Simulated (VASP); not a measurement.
## Mg3CdSe4: single point with PBE

The system is Mg3CdSe4.

```xyz
8
Lattice="-3.5061 3.5061 3.5061 3.5061 -3.5061 3.5061 3.5061 3.5061 -3.5061" Properties=species:S:1:pos:R:3 pbc="T T T"
Mg    3.5061    0.0000    0.0000
Mg    0.0000    3.5061    0.0000
Mg    0.0000    0.0000    3.5061
Cd    0.0000    0.0000    0.0000
Se    1.5007    1.5007    1.5007
Se   -2.0054    2.0054    2.0054
Se    2.0054    2.0054   -2.0054
Se    2.0054   -2.0054    2.0054
```

The cell was generated, and may not be a known phase.

* Program: VASP 6.6.1
* Task: single point
* Functional: PBE
* Potentials or basis: VASP PAW PBE potentials, release 64 (Mg, Cd, Se)
* Cutoff: 600 eV
* k mesh: 3 × 3 × 3
* Occupations: gaussian, width 0.15 eV
* Spin: no spin polarisation

| Property | Result |
| --- | --- |
| Pressure | 0.2 GPa |
| Largest force | 0.026 eV/Å |
| Band gap on the k mesh | 0.26 eV (least direct gap 0.66 eV) |

Forces on the atoms (eV/Å):
```
Mg   0.000  0.000  0.000
Mg   0.000  0.000  0.000
Mg   0.000  0.000  0.000
Cd   0.000  0.000  0.000
Se   0.015  0.015  0.015
Se   0.015 -0.015 -0.015
Se  -0.015 -0.015  0.015
Se  -0.015  0.015 -0.015
```

Levels at points of the mesh, in eV from the valence-band top:
```
           k point  band 18  band 19  band 20  band 21  band 22  band 23  band 24  band 25
(0.00, 0.00, 0.00)    -0.78    -0.41    -0.41    -0.41     0.26     1.52     1.52     3.38
```

It took 45 s on 1 thread of Intel Xeon 8481C, with other jobs on the host, peak memory 0.36 GiB.

Caveat: the k points lie up to 0.42 Å⁻¹ apart; semilocal functionals underestimate gaps, and a narrow one can read as zero; an odd mesh through Γ misses points on the zone boundary, where band edges can lie.
